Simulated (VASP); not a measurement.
Set up this calculation in VASP 6.6.1, as the native input.

```
Task                   : single point
Functional             : PBE
Potentials or basis    : VASP PAW PBE potentials, release 64 (Co, Sn_d)
Cutoff                 : 520 eV
k mesh                 : 10 × 10 × 10
Occupations            : gaussian, width 0.05 eV
Spin                   : no spin polarisation
Dipole correction      : no
Further INCAR settings : ALGO = Fast; EDIFF = 1e-07; NBANDS = 44
```

The structure of CoSn lies in POSCAR:

```
CoSn
1.0
    5.3653870792      0.0000000000      0.0000000000
   -2.6826935396      4.6465615118      0.0000000000
    0.0000000000      0.0000000000      4.2868803746
Co Sn
3 3
Direct
    0.0000000000      0.5000000000      0.0000000000
    0.5000000000      0.5000000000      0.0000000000
    0.5000000000      0.0000000000      0.0000000000
    0.6666666667      0.3333333333      0.5000000000
    0.3333333333      0.6666666667      0.5000000000
    0.0000000000      0.0000000000      0.0000000000
```

The input as run:

INCAR

```
ALGO = Fast ; EDIFF = 1E-7
ENCUT = 520 ; GGA = PE
ISIF = 2 ; ISMEAR = 0
LASPH = T ; LCHARG = F
LREAL = F ; LWAVE = F
NBANDS = 44 ; NELM = 60
PREC = Accurate ; SIGMA = 0.05
```

KPOINTS

```
k-points
0
Gamma
  10 10 10
```

Potentials or basis: VASP PAW PBE potentials, release 64 (Co, Sn_d).

Run with:

```bash
$ cat potpaw_PBE.64/Co/POTCAR potpaw_PBE.64/Sn_d/POTCAR > POTCAR
$ mpirun -np 1 vasp_std > vasp.out
```

It gave:

```
Pressure               : -4.6 GPa
Band gap on the k mesh : zero (an odd number of electrons rules out a gap without spin polarisation)
```

Caveat: the cell stands under tension; spin-orbit coupling is left out, which moves the levels of the heavy elements; the run has no spin polarisation.

Wall time 4.5 min on 1 thread of AMD EPYC 9R45 96-Core Processor (Zen 5), with other jobs on the host, peak memory 0.4 GiB.
